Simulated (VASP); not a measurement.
AgSnCl2:

```xyz
4
Lattice="3.6059 0.0000 0.0000 -1.8029 3.1228 0.0000 0.0000 0.0000 5.8544" Properties=species:S:1:pos:R:3 pbc="T T T"
Ag    0.0000    0.0000    2.9272
Sn    0.0000    0.0000    0.0000
Cl    1.8029    1.0409    1.4203
Cl    0.0000    2.0819    4.4341
```

- Program: VASP 6.6.1
- Task: relaxation of cell and atoms
- Functional: PBE
- Potentials or basis: VASP PAW PBE potentials, release 64 (Ag_sv_GW, Sn_d, Cl)
- Cutoff: 630 eV
- k mesh: 6 × 6 × 4
- Occupations: gaussian, width 0.1 eV
- Spin: no spin polarisation

At the start: pressure 52.8 GPa; volume 16.48 Å³/atom.

Where does the relaxation end?

Over 24 steps the energy falls by 1200.3 meV/atom and the volume is 27.32 Å³/atom (+65.8 %); space group P-3m1 (No. 164, to 0.1 Å) before and after.

Step by step:
```csv
step,energy change (eV),largest force (eV/Å),pressure (GPa),volume (Å³)
1,0.0000,2.4402,52.76,65.92
2,-3.9186,0.2911,-4.46,132.44
3,-4.3973,0.1203,0.66,103.68
4,-4.4007,0.0524,-0.34,106.57
5,-4.4016,0.0732,-0.03,105.63
6,-4.4007,0.0947,0.29,104.71
7,-4.4130,0.0391,0.31,104.71
8,-4.4620,0.0971,0.38,104.62
9,-4.5794,0.2509,0.65,104.10
10,-4.6605,0.4216,2.30,101.56
11,-4.6818,0.3636,1.41,102.75
12,-4.6848,0.3842,1.67,102.37
13,-4.6966,0.3926,1.35,103.27
14,-4.7043,0.4144,0.46,105.95
15,-4.7065,0.4082,0.73,105.10
16,-4.7146,0.3966,0.53,105.58
17,-4.7328,0.3632,-0.01,107.01
18,-4.7451,0.3046,-0.90,109.87
19,-4.7561,0.2664,-0.70,109.42
20,-4.7768,0.1414,-0.06,108.07
21,-4.7547,0.1499,1.51,105.38
22,-4.7796,0.0759,0.29,107.41
23,-4.7880,0.0646,0.19,107.89
24,-4.8011,0.0323,-0.12,109.28
```

Final structure:
```
Ag Sn Cl
1.0
     4.70942    0.00000    0.00000
    -2.35471    4.07848    0.00000
     0.00000    0.00000    5.68967
Ag Sn Cl
1 1 2
Direct
  0.00000 0.00000 0.50000
  0.00000 0.00000 0.00000
  0.66667 0.33333 0.23033
  0.33333 0.66667 0.76967
```

Caveat: the volume moved by over 15 % at a fixed basis, so the end points are rough; an odd number of electrons without spin polarisation forces a metal; a magnetic or distorted state may lie lower.

The PBE cell relaxation behind this (4 atoms in its input) took 16 min of wall time on one MPI rank of AMD EPYC 7R13 (Zen 3). The command was `mpirun -np 1 vasp_std > vasp.out`. The host was shared with other jobs, which can slow a run.
